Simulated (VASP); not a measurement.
Here is a VASP 6.6.1 calculation.

File INCAR:

```
SYSTEM = P
PREC = Accurate
ENCUT = 600
EDIFF = 1E-6
ISMEAR = -1
SIGMA = 0.05
LREAL = .False.
LASPH = .True.
NELM = 80
ALGO = Normal
ISIF = 4
LWAVE = .False.
LCHARG = .False.
GGA = PE
IBRION = 2
NSW = 50
EDIFFG = -0.005
```

The input KPOINTS:

```
regular mesh
0
Gamma
  17 17 10
  0 0 0
```

File POSCAR:

```
P
1.0
    2.4904669039      0.0000000000      0.0000000000
   -1.2452334519      2.1568076061      0.0000000000
    0.0000000000      0.0000000000      4.2175464592
P
2
Direct
    0.3333333333      0.6666666667      0.2500000000
    0.6666666667      0.3333333333      0.7500000000
```

Potentials or basis: VASP PAW PBE potentials, release 64 (P).

Command:

```sh
$ cat potpaw_PBE.64/P/POTCAR > POTCAR
$ mpirun -np 1 vasp_std > vasp.out
```

(1) What does it give for the band gap on the k mesh?

Answers

(1) zero (bands 5 and 6 overlap by 13.89 eV).

Run time: the PBE cell relaxation behind this (2 atoms in its input) took 58 s on one MPI rank of Intel Xeon Platinum 8259CL (Skylake/Cascade Lake). The host was shared, so the time is rough.
